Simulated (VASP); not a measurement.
# Al2Ru (C2/m) in VASP: single point with r2SCAN

Aim: the single point of Al2Ru with r2SCAN.

Everything below comes from runs of VASP 6.6.1. Logs are shortened: lines on timing, memory, paths and dates and some standing lists are left out, and cuts for length are marked.

### Step 1. The cell of the first run

It takes space group C2/m (No. 12, monoclinic). Conventional cell: a = 8.919 Å, b = 3.122 Å, c = 3.122 Å, α = 90.00°, β = 108.76°, γ = 90.00°. Within 3.4 Å of Al (site symmetry m) lie 5 Ru at 2.56 to 2.88 Å and 9 Al at 2.66 to 3.12 Å. Ru (site symmetry 2/m) has 10 Al at 2.56 to 2.88 Å and 4 Ru at 3.12 Å within 3.4 Å.

### Step 2. Single point, r2SCAN (shear of c along a, cell held: +3.0 %, then relaxed in part)

POSCAR reads:

```
Al2Ru
1.0
    3.1218205062      0.0000000000      0.0000000000
    0.0000000000      3.1218205062      0.0000000000
    0.2533495031      0.0000000000      8.4449834362
Al Ru
4 2
Direct
    0.5002398186      0.5000000000      0.1590380445
   -0.0002398186      0.0000000000      0.3409619555
    0.0002398186      0.0000000000      0.6590380445
    0.4997601814      0.5000000000      0.8409619555
    0.0000000000      0.0000000000      0.0000000000
    0.5000000000      0.5000000000      0.5000000000
```

INCAR.step1 reads:

```
SYSTEM = Al2Ru
PREC     = Accurate       ! precision mode
ENCUT    = 520            ! plane-wave cutoff, eV
ISMEAR   = 0              ! smearing method
SIGMA    = 0.1            ! smearing width, eV
LREAL    = .False.        ! projectors in reciprocal space
LASPH    = .True.         ! aspherical terms in the spheres
NELM     = 80             ! most SCF steps
NBANDS   = 29             ! bands
GGA      = PE             ! functional
ALGO     = Normal         ! electronic algorithm
EDIFF    = 1E-4           ! SCF threshold, eV
LWAVE    = .True.         ! write WAVECAR
LCHARG   = .False.        ! write CHGCAR
```

INCAR.step2 reads:

```
SYSTEM = Al2Ru
PREC     = Accurate       ! precision mode
ENCUT    = 520            ! plane-wave cutoff, eV
EDIFF    = 1E-6           ! SCF threshold, eV
ISMEAR   = 0              ! smearing method
SIGMA    = 0.1            ! smearing width, eV
LREAL    = .False.        ! projectors in reciprocal space
LASPH    = .True.         ! aspherical terms in the spheres
NELM     = 80             ! most SCF steps
ALGO     = Normal         ! electronic algorithm
ISIF     = 2              ! what is computed and relaxed
LWAVE    = .False.        ! write WAVECAR
LCHARG   = .False.        ! write CHGCAR
METAGGA  = R2SCAN         ! meta-GGA
LMIXTAU  = .True.       
NBANDS   = 29             ! bands
ISTART   = 1
```

KPOINTS reads:

```
regular mesh
0
Gamma
  12 12 4
  0 0 0
```

Potentials or basis: VASP PAW PBE potentials, release 64 (Al, Ru_pv).

Started as:

```console
$ cat potpaw_PBE.64/Al/POTCAR potpaw_PBE.64/Ru_pv/POTCAR > POTCAR
$ cp INCAR.step1 INCAR
$ mpirun -np 1 vasp_std > vasp.out
$ cp INCAR.step2 INCAR
$ mpirun -np 1 vasp_std > vasp.out
```

OUTCAR:

```text
SYSTEM = Al2Ru
   PREC = Accurate
   ENCUT = 520
   EDIFF = 1E-6
   ISMEAR = 0
   LREAL = .False.
   LASPH = .True.
   NELM = 80
   ISIF = 2
   METAGGA = R2SCAN
   ISTART = 1

 ion  position               nearest neighbor table
   1  0.500  0.500  0.159-   5 2.56   5 2.56   5 2.61   5 2.61   2 2.66   2 2.66   4 2.69   2 2.72
                             2 2.72   6 2.88
   2  1.000  0.000  0.341-   6 2.56   6 2.56   6 2.61   6 2.61   1 2.66   1 2.66   3 2.69   1 2.72
                             1 2.72   5 2.88
   3  0.000  0.000  0.659-   6 2.56   6 2.56   6 2.61   6 2.61   4 2.66   4 2.66   2 2.69   4 2.72
                             4 2.72   5 2.88
   4  0.500  0.500  0.841-   5 2.56   5 2.56   5 2.61   5 2.61   3 2.66   3 2.66   1 2.69   3 2.72
                             3 2.72   6 2.88
   5  0.000  0.000  0.000-   1 2.56   4 2.56   1 2.56   4 2.56   1 2.61   1 2.61   4 2.61   4 2.61
                             3 2.88   2 2.88
   6  0.500  0.500  0.500-   2 2.56   3 2.56   2 2.56   3 2.56   3 2.61   3 2.61   2 2.61   2 2.61
                             1 2.88   4 2.88

  LATTYP: Found a simple monoclinic cell.
 ALAT       =     3.1218205062
 B/A-ratio  =     1.0000000000
 C/A-ratio  =     2.7063640614
 COS(beta)  =    -0.0299865091

  Lattice vectors:

 A1 = (   3.1218205062,   0.0000000000,   0.0000000000)
 A2 = (   0.0000000000,  -3.1218205062,   0.0000000000)
 A3 = (  -0.2533495031,   0.0000000000,  -8.4449834362)

Analysis of symmetry for initial positions (statically):
=====================================================================
 Subroutine PRICEL returns following result:

  LATTYP: Found a base centered monoclinic cell.
 ALAT       =     8.9188492045
 B/A-ratio  =     0.3500250351
 C/A-ratio  =     0.3500250351
 COS(beta)  =    -0.3216189597

  Lattice vectors:

 A1 = (  -1.4342355016,   1.5609102531,   4.2224917181)
 A2 = (  -1.4342355016,  -1.5609102531,   4.2224917181)
 A3 = (   3.1218205062,  -0.0000000000,  -0.0000000000)

   2 primitive cells build up your supercell.

 Routine SETGRP: Setting up the symmetry group for a
 simple monoclinic supercell.

 Subroutine GETGRP returns: Found  4 space group operations
 (whereof  4 operations were pure point group operations)
 out of a pool of  4 trial point group operations.

The static configuration has the point symmetry C_2h.

Analysis of symmetry for dynamics (positions and initial velocities):
=====================================================================
 Subroutine PRICEL returns following result:

  LATTYP: Found a base centered monoclinic cell.
 ALAT       =     8.9188492045
 B/A-ratio  =     0.3500250351
 C/A-ratio  =     0.3500250351
 COS(beta)  =    -0.3216189597

  Lattice vectors:

 A1 = (  -1.4342355016,   1.5609102531,   4.2224917181)
 A2 = (  -1.4342355016,  -1.5609102531,   4.2224917181)
 A3 = (   3.1218205062,  -0.0000000000,  -0.0000000000)

   2 primitive cells build up your supercell.

 Routine SETGRP: Setting up the symmetry group for a
 simple monoclinic supercell.

 Subroutine GETGRP returns: Found  4 space group operations
 (whereof  4 operations were pure point group operations)
 out of a pool of  4 trial point group operations.

The dynamic configuration has the point symmetry C_2h.

 Subroutine INISYM returns: Found  4 space group operations
 (whereof  4 operations are pure point group operations),
 and found     2 'primitive' translations

----------------------------------------------------------------------------------------

                                     Primitive cell

  volume of cell :      41.1514

  direct lattice vectors                    reciprocal lattice vectors
    -1.434235502  1.560910253  4.222491718     0.000000000  0.320325912  0.118413495
    -1.434235502 -1.560910253  4.222491718    -0.000000000 -0.320325912  0.118413495
     3.121820506 -0.000000000 -0.000000000     0.320325912  0.000000000  0.108803717

  length of vectors
     4.724712542  4.724712542  3.121820506     0.341511999  0.341511999  0.338300072

  position of ions in fractional coordinates (direct lattice)
     0.659038045  0.659038045  0.659277863
     0.340961955  0.340961955  0.340722137
     0.000000000  0.000000000  0.000000000

  ion indices of the primitive-cell ions
   primitive index   ion index
                 1           1
                 2           4
                 3           6

----------------------------------------------------------------------------------------

 KPOINTS: regular mesh

Automatic generation of k-mesh.
 Grid dimensions read from file:
 generate k-points for:   12   12    4

 Generating k-lattice:

  Cartesian coordinates                     Fractional coordinates (reciprocal lattice)
     0.026693826  0.000000000 -0.000800815     0.083333333  0.000000000  0.000000000
     0.000000000  0.026693826  0.000000000     0.000000000  0.083333333  0.000000000
     0.000000000  0.000000000  0.029603374     0.000000000  0.000000000  0.250000000

  Length of vectors
     0.026705836  0.026693826  0.029603374

  Shift w.r.t. Gamma in fractional coordinates (k-lattice)
     0.000000000  0.000000000  0.000000000

 Subroutine IBZKPT returns following result:
 ===========================================

 Found    182 irreducible k-points:

 Following reciprocal coordinates:
            Coordinates               Weight
  0.000000  0.000000  0.000000      1.000000
  0.083333  0.000000 -0.000000      2.000000
  0.166667  0.000000  0.000000      2.000000
  0.250000  0.000000  0.000000      2.000000
  0.333333  0.000000  0.000000      2.000000
  0.416667  0.000000 -0.000000      2.000000
[... 16 lines left out ...]
  0.083333  0.250000 -0.000000      4.000000
  0.166667  0.250000  0.000000      4.000000
 [... further k-points ...]
   k-points           NKPTS =    182   k-points in BZ     NKDIM =    182   number of bands    NBANDS=     29
   number of dos      NEDOS =    301   number of ions     NIONS =      6
   total plane-waves  NPLWV =  36864
   dimension x,y,z NGX =    24 NGY =   24 NGZ =   64
   dimension x,y,z NGXF=    48 NGYF=   48 NGZF=  128
   ions per type =               4   2
   NGX,Y,Z   is equivalent  to a cutoff of  12.78, 12.78, 12.59 a.u.
   NGXF,Y,Z  is equivalent  to a cutoff of  25.56, 25.56, 25.19 a.u.
 SYSTEM =  Al2Ru
   PREC   = accura    normal or accurate (medium, high low for compatibility)
   ISTART =      1    job   : 0-new  1-cont  2-samecut
   ICHARG =      0    charge: 1-file 2-atom 10-const
   ISPIN  =      1    spin polarized calculation?
   LNONCOLLINEAR =      F non collinear calculations
   LSORBIT =      F    spin-orbit coupling
   LASPH  =      T    aspherical Exc in radial PAW
   ENCUT  =  520.0 eV  38.22 Ry    6.18 a.u.   5.80  5.80 15.71*2*pi/ulx,y,z
   NELM   =     80;   NELMIN=  2; NELMDL=  0     # of ELM steps
   EDIFF  = 0.1E-05   stopping-criterion for ELM
   LREAL  =      F    real-space projection
[... 7 lines left out ...]
   TEBEG  =    0.0;   TEEND  =   0.0 temperature during run
   PSTRESS=    0.0 pullay stress
   NELECT =      40.0000    total number of electrons
   NUPDOWN=      -1.0000    fix difference up-down
   EMIN   =  10.00;   EMAX   =-10.00  energy-range for DOS
   EFERMI =   0.00;   METHOD = LEGACY
   ISMEAR =     0;   SIGMA  =   0.10  broadening in eV -4-tet -1-fermi 0-gaus
   EFERMI_NEDOS =   21; number of points for ismear=-14 and -15
   IALGO  =     38    algorithm
   IMIX   =      4    mixing-type and parameters
     AMIX     =   0.40;   BMIX     =  1.00
     AMIX_MAG =   1.60;   BMIX_MAG =  1.00
  volume/ion in A,a.u.               =      13.72        92.57
  Fermi-wavevector in a.u.,A,eV,Ry     =   1.287133  2.432328 22.540911  1.656710
  Thomas-Fermi vector in A             =   2.419165
   LORBIT       =      0    0 simple, 1 ext, 2 COOP (PROOUT), +10 PAW based schemes
   METAGGA = R2SCAN    functional components
   LHFCALC =     F    Hartree Fock is set to
   AEXX    =    0.0000 exact exchange contribution
   IVDW    =     0    specifies the selected vdW correction
   LEPSILON=     F    determine dielectric tensor
   LRPA    =     F    only Hartree local field effects (RPA)
 non-spin polarized calculation
 Gauss-broadening in eV      SIGMA  =   0.10
  energy-cutoff  :      520.00
  volume of cell :       82.30
 maximum number of plane-waves:      2244
   NGX = 11   NGY = 11   NGZ = 31

 number of electron      39.9999990 magnetization

 Free energy of the ion-electron system (eV)
  ---------------------------------------------------
  ext. energy  EPLUGINS =         0.00000000
  ---------------------------------------------------
  free energy    TOTEN  =       -82.30668868 eV

  energy without entropy =      -82.30506073  energy(sigma->0) =      -82.30587471

 E-fermi :  10.6452     XC(G=0): -12.8586

 val. band max:       10.6408628160   @ k =   0.3333   0.3333   0.0000
 cond. band min:      10.6865154091   @ k =   0.2500   0.2500   0.0000
 fundamental gap:      0.0456525931
 Fermi energy:        10.6451673848

 k-point     1 :       0.0000    0.0000    0.0000
  band No.  band energies     occupation
      1     -33.4766      2.00000
      2     -33.4765      2.00000
      3     -33.4758      2.00000
      4     -33.4757      2.00000
      5     -33.3976      2.00000
      6     -33.3947      2.00000
[... 21 lines left out ...]
     28      17.1872      0.00000
     29      17.1879      0.00000

 k-point     2 :       0.0833    0.0000   -0.0000
  band No.  band energies     occupation
      1     -33.4857      2.00000
      2     -33.4855      2.00000
      3     -33.4757      2.00000
      4     -33.4756      2.00000
      5     -33.3965      2.00000
      6     -33.3937      2.00000
[... 21 lines left out ...]
     28      17.3399      0.00000
     29      17.4982      0.00000

 k-point     3 :       0.1667    0.0000    0.0000
  band No.  band energies     occupation
      1     -33.5125      2.00000
      2     -33.5124      2.00000
      3     -33.4733      2.00000
      4     -33.4732      2.00000
      5     -33.3936      2.00000
      6     -33.3911      2.00000
[... 21 lines left out ...]
     28      17.4482      0.00000
     29      18.0847      0.00000

 k-point     4 :       0.2500    0.0000    0.0000
  band No.  band energies     occupation
      1     -33.5492      2.00000
      2     -33.5491      2.00000
      3     -33.4700      2.00000
      4     -33.4699      2.00000
      5     -33.3894      2.00000
      6     -33.3874      2.00000
[... 597 lines left out ...]
     28      18.0003      0.00000
     29      18.4491      0.00000

 k-point    23 :       0.0833    0.2500   -0.0000
  band No.  band energies     occupation
      1     -33.5492      2.00000
      2     -33.5492      2.00000
      3     -33.4789      2.00000
      4     -33.4788      2.00000
      5     -33.3882      2.00000
      6     -33.3862      2.00000
[... 21 lines left out ...]
     28      18.4166      0.00000
     29      18.7044      0.00000

 k-point    24 :       0.1667    0.2500    0.0000
  band No.  band energies     occupation
      1     -33.5464      2.00000
      2     -33.5463      2.00000
      3     -33.5053      2.00000
      4     -33.5052      2.00000
      5     -33.3854      2.00000
      6     -33.3837      2.00000
[... 21 lines left out ...]
     28      17.3160      0.00000
     29      19.3828      0.00000

 [... further k-points ...]

------------------------ aborting loop because EDIFF is reached ----------------------------------------

  FORCE on cell =-STRESS in cart. coord.  units (eV):
  Direction    XX          YY          ZZ          XY          YZ          ZX
  --------------------------------------------------------------------------------------
  -------------------------------------------------------------------------------------
  Total       -0.0351906      0.0575376      0.0280247      0.0000000      0.0000000     -2.8211803
  in kB       -0.6850510      1.1200763      0.5455522      0.0000000      0.0000000    -54.9195243
  external PRESSURE =       0.3268592 kB  Pullay stress =       0.0000000 kB

 VOLUME and BASIS-vectors are now :
 -----------------------------------------------------------------------------
  energy-cutoff  :      520.00
  volume of cell :       82.30
      direct lattice vectors                 reciprocal lattice vectors
     3.121820506  0.000000000  0.000000000     0.320325912  0.000000000 -0.009609777
     0.000000000  3.121820506  0.000000000     0.000000000  0.320325912  0.000000000
     0.253349503  0.000000000  8.444983436     0.000000000  0.000000000  0.118413495

 POSITION                                       TOTAL-FORCE (eV/Angst)
 -----------------------------------------------------------------------------------
      1.60195      1.56091      1.34307         0.001669     -0.000000      0.014134
      3.20745      0.00000      2.87942        -0.001669      0.000000     -0.014134
      0.16772      0.00000      5.56557         0.001669     -0.000000      0.014134
      1.77322      1.56091      7.10191        -0.001669     -0.000000     -0.014134
      0.00000      0.00000      0.00000        -0.000000      0.000000     -0.000000
      1.68759      1.56091      4.22249        -0.000000      0.000000     -0.000000
 -----------------------------------------------------------------------------------
    total drift:                                0.000000      0.000000      0.000000

  FREE ENERGIE OF THE ION-ELECTRON SYSTEM (eV)
  ---------------------------------------------------
  free  energy   TOTEN  =       -82.3066886807 eV

  energy  without entropy=      -82.3050607320  energy(sigma->0) =      -82.30587471
```

It took 6.7 min on 1 thread of Intel Xeon 6975P-C (Granite Rapids), shared host; peak memory 0.45 GiB.

What came out:

```
Free energy            : -82.3067 eV
Pressure               : 0.0 GPa
Largest force          : 0.014 eV/Å
Band gap on the k mesh : zero (bands 20 and 21 overlap by 0.05 eV)
```

Forces in eV/Å, atoms in the order of the input:
```
Al   0.002  0.000  0.014
Al  -0.002  0.000 -0.014
Al   0.002  0.000  0.014
Al  -0.002  0.000 -0.014
Ru   0.000  0.000  0.000
Ru   0.000  0.000  0.000
```

Levels at points of the mesh, in eV from the Fermi level:
```csv
k point,band 16,band 17,band 18,band 19,band 20,band 21,band 22,band 23,band 24,band 25
"(0.00, 0.00, 0.00)",-2.14,-1.80,-1.80,-1.21,-1.18,2.47,3.30,3.31,4.67,6.39
"(0.50, 0.00, 0.00)",-2.87,-2.62,-2.62,-1.67,-1.67,0.56,0.56,2.98,2.98,5.19
"(0.00, 0.50, 0.00)",-2.88,-2.64,-2.64,-1.67,-1.67,0.56,0.56,3.02,3.02,5.15
"(0.50, 0.50, 0.00)",-3.31,-1.33,-1.33,-0.47,-0.47,0.35,0.35,1.85,1.85,2.04
"(0.00, 0.00, 0.50)",-2.04,-2.03,-2.03,-1.19,-1.19,4.19,4.19,4.25,4.25,4.40
"(0.50, 0.00, 0.50)",-2.87,-2.87,-2.85,-1.67,-1.65,0.59,0.66,2.95,3.42,4.98
"(0.00, 0.50, 0.50)",-3.06,-2.87,-2.87,-1.66,-1.66,0.63,0.63,3.18,3.18,5.26
"(0.50, 0.50, 0.50)",-1.98,-1.96,-1.96,-0.55,-0.55,0.35,0.35,1.40,1.40,3.47
```

Caveat: the cell differs from its parent crystal (shear of c along a, cell held: +3.0 %, then relaxed in part); the PAW data sets were made with another functional, which shifts forces and pressure a little.

The gap in the log of VASP goes by the Fermi energy; the results here count the filled bands.